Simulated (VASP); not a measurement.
# Si (Fmmm) in VASP: a series of runs

Runs on Si. Level: LDA. Tasks: single point.

All numbers are computed with VASP 6.6.1; they aren't measurements. Logs are shortened: lines on timing, memory, paths and dates and some standing lists are left out, and cuts for length are marked.

## (1) The cell of the first run

Symmetry: Fmmm, No. 69, orthorhombic system. The conventional cell has a = 4.845 Å, b = 5.320 Å, c = 9.286 Å, α = 90.00°, β = 90.00°, γ = 90.00°. Si (site symmetry m2m) has 8 Si at 2.42 to 2.90 Å within 3.2 Å. Si (site symmetry mm2) has 12 Si at 2.48 to 3.39 Å within 3.4 Å.

## (2) Single point, LDA

The input, INCAR:

```
SYSTEM = Si
PREC = Accurate
ENCUT = 500
EDIFF = 1E-6
ISMEAR = 0
SIGMA = 0.1
LREAL = .FALSE.
LASPH = .TRUE.
NELM = 120
ALGO = Normal
ISIF = 2
LWAVE = .FALSE.
LCHARG = .FALSE.
GGA = CA
NBANDS = 16
GGA_COMPAT = .FALSE.
```

The input, KPOINTS:

```
Automatic mesh
0
G
  6 6 6
  0 0 0
```

The input, POSCAR:

```
Si
1.0
    0.0000000000      2.6598984800      4.6432435421
    2.4222677723      0.0000000000      4.6432435421
    2.4222677723      2.6598984800      0.0000000000
Si
4
Direct
    0.7273942800      0.2726057200      0.7273942800
    0.2726057200      0.7273942800      0.2726057200
    0.7797693000      0.7797693000      0.2202307000
    0.2202307000      0.2202307000      0.7797693000
```

Potentials or basis: VASP PAW LDA potentials, release 64 (Si).

Command:

```bash
$ cat potpaw_LDA.64/Si/POTCAR > POTCAR
$ mpirun -np 1 vasp_std > vasp.out
```

OUTCAR:

```text
SYSTEM = Si
   PREC = Accurate
   ENCUT = 500
   EDIFF = 1E-6
   ISMEAR = 0
   LREAL = .FALSE.
   LASPH = .TRUE.
   NELM = 120
   ISIF = 2
   GGA = CA

 ion  position               nearest neighbor table
   1  0.727  0.273  0.727-   2 2.42   2 2.43   2 2.43   3 2.51   4 2.51   3 2.87   4 2.87   2 2.90

   2  0.273  0.727  0.273-   1 2.42   1 2.43   1 2.43   3 2.51   4 2.51   4 2.87   3 2.87   1 2.90

   3  0.780  0.780  0.220-   4 2.48   4 2.48   1 2.51   2 2.51   4 2.72   4 2.72   2 2.87   1 2.87

   4  0.220  0.220  0.780-   3 2.48   3 2.48   1 2.51   2 2.51   3 2.72   3 2.72   2 2.87   1 2.87

  LATTYP: Found a face centered orthorhombic cell.
 ALAT       =     4.8445355446
 B/A-ratio  =     1.0981025758
 C/A-ratio  =     1.9168993598

  Lattice vectors:

 A1 = (   0.0000000000,   2.6598984800,   4.6432435421)
 A2 = (   2.4222677723,   0.0000000000,   4.6432435421)
 A3 = (   2.4222677723,   2.6598984800,   0.0000000000)

Analysis of symmetry for initial positions (statically):
=====================================================================
 Subroutine PRICEL returns:
 Original cell was already a primitive cell.

 Routine SETGRP: Setting up the symmetry group for a
 face centered orthorhombic supercell.

 Subroutine GETGRP returns: Found  8 space group operations
 (whereof  8 operations were pure point group operations)
 out of a pool of  8 trial point group operations.

The static configuration has the point symmetry D_2h.

Analysis of symmetry for dynamics (positions and initial velocities):
=====================================================================
 Subroutine PRICEL returns:
 Original cell was already a primitive cell.

 Routine SETGRP: Setting up the symmetry group for a
 face centered orthorhombic supercell.

 Subroutine GETGRP returns: Found  8 space group operations
 (whereof  8 operations were pure point group operations)
 out of a pool of  8 trial point group operations.

The dynamic configuration has the point symmetry D_2h.

 Subroutine INISYM returns: Found  8 space group operations
 (whereof  8 operations are pure point group operations),
 and found     1 'primitive' translations

----------------------------------------------------------------------------------------

                                     Primitive cell

  volume of cell :      59.8327

  direct lattice vectors                    reciprocal lattice vectors
     0.000000000  2.659898480  4.643243542    -0.206418137  0.187977099  0.107683346
     2.422267772  0.000000000  4.643243542     0.206418137 -0.187977099  0.107683346
     2.422267772  2.659898480  0.000000000     0.206418137  0.187977099 -0.107683346

  length of vectors
     5.351146654  5.237088099  3.597560435     0.299231582  0.299231582  0.299231582

  position of ions in fractional coordinates (direct lattice)
     0.727394280  0.272605720  0.727394280
     0.272605720  0.727394280  0.272605720
     0.779769300  0.779769300  0.220230700
     0.220230700  0.220230700  0.779769300

  ion indices of the primitive-cell ions
   primitive index   ion index
                 1           1
                 2           2
                 3           3
                 4           4

----------------------------------------------------------------------------------------

 KPOINTS: Automatic mesh

Automatic generation of k-mesh.
 Grid dimensions read from file:
 generate k-points for:    6    6    6

 Generating k-lattice:

  Cartesian coordinates                     Fractional coordinates (reciprocal lattice)
    -0.034403023  0.031329517  0.017947224     0.166666667  0.000000000  0.000000000
     0.034403023 -0.031329517  0.017947224     0.000000000  0.166666667  0.000000000
     0.034403023  0.031329517 -0.017947224     0.000000000  0.000000000  0.166666667

  Length of vectors
     0.049871930  0.049871930  0.049871930

  Shift w.r.t. Gamma in fractional coordinates (k-lattice)
     0.000000000  0.000000000  0.000000000

 Subroutine IBZKPT returns following result:
 ===========================================

 Found     46 irreducible k-points:

 Following reciprocal coordinates:
            Coordinates               Weight
  0.000000  0.000000  0.000000      1.000000
  0.166667 -0.000000 -0.000000      8.000000
  0.333333  0.000000  0.000000      8.000000
  0.500000  0.000000 -0.000000      4.000000
  0.166667  0.166667  0.000000      2.000000
  0.333333  0.166667  0.000000      8.000000
[... 16 lines left out ...]
 -0.166667  0.166667  0.166667      8.000000
  0.500000  0.333333  0.166667      4.000000
 [... further k-points ...]
   k-points           NKPTS =     46   k-points in BZ     NKDIM =     46   number of bands    NBANDS=     16
   number of dos      NEDOS =    301   number of ions     NIONS =      4
   total plane-waves  NPLWV =  44800
   dimension x,y,z NGX =    40 NGY =   40 NGZ =   28
   dimension x,y,z NGXF=    80 NGYF=   80 NGZF=   56
   ions per type =               4
   NGX,Y,Z   is equivalent  to a cutoff of  12.43, 12.70, 12.94 a.u.
   NGXF,Y,Z  is equivalent  to a cutoff of  24.85, 25.40, 25.88 a.u.
 SYSTEM =  Si
   PREC   = accura    normal or accurate (medium, high low for compatibility)
   ISTART =      0    job   : 0-new  1-cont  2-samecut
   ICHARG =      2    charge: 1-file 2-atom 10-const
   ISPIN  =      1    spin polarized calculation?
   LNONCOLLINEAR =      F non collinear calculations
   LSORBIT =      F    spin-orbit coupling
   LASPH  =      T    aspherical Exc in radial PAW
   ENCUT  =  500.0 eV  36.75 Ry    6.06 a.u.   9.76  9.55  6.56*2*pi/ulx,y,z
   NELM   =    120;   NELMIN=  2; NELMDL= -5     # of ELM steps
   EDIFF  = 0.1E-05   stopping-criterion for ELM
   LREAL  =      F    real-space projection
   EDIFFG = 0.1E-04   stopping-criterion for IOM
   NSW    =      0    number of steps for IOM
   IBRION =     -1    ionic relax: 0-MD 1-quasi-New 2-CG
   NFREE  =      0    steps in history (QN), initial steepest desc. (CG)
   ISIF   =      2    stress and relaxation
   ISYM   =      2    0-nonsym 1-usesym 2-fastsym
   POTIM  = 0.5000    time-step for ionic-motion
   TEBEG  =    0.0;   TEEND  =   0.0 temperature during run
   PSTRESS=    0.0 pullay stress
   NELECT =      16.0000    total number of electrons
   NUPDOWN=      -1.0000    fix difference up-down
   EMIN   =  10.00;   EMAX   =-10.00  energy-range for DOS
   EFERMI =   0.00;   METHOD = LEGACY
   ISMEAR =     0;   SIGMA  =   0.10  broadening in eV -4-tet -1-fermi 0-gaus
   EFERMI_NEDOS =   21; number of points for ismear=-14 and -15
   IALGO  =     38    algorithm
   IMIX   =      4    mixing-type and parameters
     AMIX     =   0.40;   BMIX     =  1.00
     AMIX_MAG =   1.60;   BMIX_MAG =  1.00
  volume/ion in A,a.u.               =      14.96       100.94
  Fermi-wavevector in a.u.,A,eV,Ry     =   1.054715  1.993123 15.135454  1.112424
  Thomas-Fermi vector in A             =   2.189886
   LORBIT       =      0    0 simple, 1 ext, 2 COOP (PROOUT), +10 PAW based schemes
   GGA     = CA    functional components
   LHFCALC =     F    Hartree Fock is set to
   AEXX    =    0.0000 exact exchange contribution
   IVDW    =     0    specifies the selected vdW correction
   LEPSILON=     F    determine dielectric tensor
   LRPA    =     F    only Hartree local field effects (RPA)
 non-spin polarized calculation
 Gauss-broadening in eV      SIGMA  =   0.10
  energy-cutoff  :      500.00
  volume of cell :       59.83
 maximum number of plane-waves:      1537
   NGX = 19   NGY = 19   NGZ = 13

 number of electron      16.0000000 magnetization

 Free energy of the ion-electron system (eV)
  ---------------------------------------------------
  ext. energy  EPLUGINS =         0.00000000
  ---------------------------------------------------
  free energy    TOTEN  =       -22.92796567 eV

  energy without entropy =      -22.91963153  energy(sigma->0) =      -22.92379860

 E-fermi :   9.4585     XC(G=0): -11.0624

 val. band max:        9.4434201975   @ k =   0.3333  -0.3333   0.1667
 cond. band min:       9.4976657540   @ k =  -0.1667   0.1667   0.0000
 fundamental gap:      0.0542455565
 Fermi energy:         9.4584947308

 k-point     1 :       0.0000    0.0000    0.0000
  band No.  band energies     occupation
      1      -4.5172      2.00000
      2       1.5744      2.00000
      3       2.5297      2.00000
      4       6.6359      2.00000
      5       7.0654      2.00000
      6       7.0972      2.00000
[... 8 lines left out ...]
     15      17.7127      0.00000
     16      17.8581      0.00000

 k-point     2 :       0.1667   -0.0000   -0.0000
  band No.  band energies     occupation
      1      -4.1615      2.00000
      2       1.2239      2.00000
      3       3.4530      2.00000
      4       4.1472      2.00000
      5       5.1678      2.00000
      6       6.9524      2.00000
[... 8 lines left out ...]
     15      17.1510      0.00000
     16      17.6692      0.00000

 k-point     3 :       0.3333    0.0000    0.0000
  band No.  band energies     occupation
      1      -3.0997      2.00000
      2       1.0527      2.00000
      3       1.2243      2.00000
      4       3.2415      2.00000
      5       5.5656      2.00000
      6       7.3178      2.00000
[... 8 lines left out ...]
     15      16.6852      0.00000
     16      17.1599      0.00000

 k-point     4 :       0.5000    0.0000   -0.0000
  band No.  band energies     occupation
      1      -1.4225      2.00000
      2      -1.2697      2.00000
      3       1.6542      2.00000
      4       2.1573      2.00000
      5       7.6778      2.00000
      6       7.9122      2.00000
[... 8 lines left out ...]
     15      16.8587      0.00000
     16      17.0062      0.00000

 k-point     5 :       0.1667    0.1667    0.0000
  band No.  band energies     occupation
      1      -4.3335      2.00000
      2       0.0358      2.00000
      3       4.3467      2.00000
      4       6.2708      2.00000
      5       6.3658      2.00000
      6       6.9778      2.00000
[... 8 lines left out ...]
     15      16.2461      0.00000
     16      16.6971      0.00000

 k-point     6 :       0.3333    0.1667    0.0000
  band No.  band energies     occupation
      1      -3.7955      2.00000
      2      -0.5017      2.00000
      3       3.3535      2.00000
      4       5.8201      2.00000
      5       6.3291      2.00000
      6       6.7055      2.00000
[... 8 lines left out ...]
     15      15.7835      0.00000
     16      16.4488      0.00000
[... 267 lines left out ...]
 k-point    21 :       0.5000    0.1667    0.1667
  band No.  band energies     occupation
      1      -2.6765      2.00000
      2       0.5767      2.00000
      3       1.2099      2.00000
      4       4.4230      2.00000
      5       5.3723      2.00000
      6       6.7183      2.00000
[... 8 lines left out ...]
     15      15.9577      0.00000
     16      16.8391      0.00000

 k-point    22 :      -0.3333    0.1667    0.1667
  band No.  band energies     occupation
      1      -1.1432      2.00000
      2      -0.8705      2.00000
      3       1.2483      2.00000
      4       3.2119      2.00000
      5       5.6435      2.00000
      6       6.8352      2.00000
[... 8 lines left out ...]
     15      16.2714      0.00000
     16      16.9676      0.00000

 k-point    23 :      -0.1667    0.1667    0.1667
  band No.  band energies     occupation
      1      -2.8233      2.00000
      2       1.5212      2.00000
      3       2.3404      2.00000
      4       2.8047      2.00000
      5       4.6915      2.00000
      6       5.0519      2.00000
[... 8 lines left out ...]
     15      16.5874      0.00000
     16      17.3158      0.00000

 k-point    24 :       0.5000    0.3333    0.1667
  band No.  band energies     occupation
      1      -3.2260      2.00000
      2      -1.0127      2.00000
      3       3.0901      2.00000
      4       4.6303      2.00000
      5       7.2322      2.00000
      6       7.5023      2.00000
[... 8 lines left out ...]
     15      14.6780      0.00000
     16      15.7762      0.00000

 [... further k-points ...]

------------------------ aborting loop because EDIFF is reached ----------------------------------------

  FORCE on cell =-STRESS in cart. coord.  units (eV):
  Direction    XX          YY          ZZ          XY          YZ          ZX
  --------------------------------------------------------------------------------------
  -------------------------------------------------------------------------------------
  Total       -0.0827879     -0.7893539      0.0437566     -0.0000000      0.0000000      0.0000000
  in kB       -2.2168636    -21.1370170      1.1716980     -0.0000000      0.0000000      0.0000000
  external PRESSURE =      -7.3940609 kB  Pullay stress =       0.0000000 kB

 VOLUME and BASIS-vectors are now :
 -----------------------------------------------------------------------------
  energy-cutoff  :      500.00
  volume of cell :       59.83
      direct lattice vectors                 reciprocal lattice vectors
     0.000000000  2.659898480  4.643243542    -0.206418137  0.187977099  0.107683346
     2.422267772  0.000000000  4.643243542     0.206418137 -0.187977099  0.107683346
     2.422267772  2.659898480  0.000000000     0.206418137  0.187977099 -0.107683346

 POSITION                                       TOTAL-FORCE (eV/Angst)
 -----------------------------------------------------------------------------------
      2.42227      3.86959      4.64324         0.000000     -0.014864      0.000000
      2.42227      1.45021      4.64324         0.000000      0.014864      0.000000
      2.42227      2.65990      7.24132         0.000000      0.000000     -0.065371
      2.42227      2.65990      2.04517         0.000000      0.000000      0.065371
 -----------------------------------------------------------------------------------
    total drift:                               -0.000000      0.000000     -0.000000

  FREE ENERGIE OF THE ION-ELECTRON SYSTEM (eV)
  ---------------------------------------------------
  free  energy   TOTEN  =       -22.9279656750 eV

  energy  without entropy=      -22.9196315276  energy(sigma->0) =      -22.92379860
```

It took 30 s on 1 thread of Intel Xeon 8481C, shared host; peak memory 0.17 GiB.

What came out:

```yaml
Free_energy: -22.9280 eV
Pressure: -0.7 GPa
Largest_force: 0.065 eV/Å
Band_gap_on_the_k_mesh: zero (bands 8 and 9 overlap by 4.00 eV)
```

Forces in eV/Å, atoms in the order of the input:
```
Si   0.000 -0.015  0.000
Si   0.000  0.015  0.000
Si   0.000  0.000 -0.065
Si   0.000  0.000  0.065
```

(Continued in part 2 of 2.)

The gap in the log of VASP goes by the Fermi energy; the results here count the filled bands.